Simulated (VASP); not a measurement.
Write the native input for VASP 6.6.1 that does the following.

| Property | Result |
| --- | --- |
| Task | single point |
| Functional | LDA |
| Potentials or basis | VASP PAW LDA potentials, release 64 (Zr_sv, B) |
| Cutoff | 500 eV |
| k mesh | 15 × 15 × 12 |
| Occupations | fermi-dirac, width 0.1 eV |
| Spin | no spin polarisation |
| Dipole correction | no |
| Further INCAR settings | ALGO = Normal; EDIFF = 1e-06; NBANDS = 16 |

The structure of ZrB2 lies in POSCAR:

```
ZrB2
1.0
    3.1117590680      0.0000000000      0.0000000000
   -1.5558795340      2.6948624033      0.0000000000
    0.0000000000      0.0000000000      3.4652026403
Zr B
1 2
Direct
    0.0000000000      0.0000000000      0.0000000000
    0.3333333333      0.6666666667      0.5000000000
    0.6666666667      0.3333333333      0.5000000000
```

These files were run (other wordings do the same):

INCAR

```
PREC = Accurate
ENCUT = 500
EDIFF = 1E-6
ISMEAR = -1
SIGMA = 0.1
LREAL = F
LASPH = T
NELM = 120
ALGO = Normal
ISIF = 2
LWAVE = F
LCHARG = F
GGA = CA
NBANDS = 16
GGA_COMPAT = F
```

KPOINTS

```
regular mesh
0
Gamma
  15 15 12
```

Potentials or basis: VASP PAW LDA potentials, release 64 (Zr_sv, B).

The run is started by

```bash
$ cat potpaw_LDA.64/Zr_sv/POTCAR potpaw_LDA.64/B/POTCAR > POTCAR
$ mpirun -np 1 vasp_std > vasp.out
```

It gave:

The pressure is 6.1 GPa and the band gap on the k mesh is zero (bands 9 and 10 overlap by 1.06 eV).

Caveat: the cell stands under pressure.

Wall time 43 s on 1 thread of Intel(R) Xeon(R) Processor (Emerald Rapids) (shared host), peak memory 0.19 GiB.
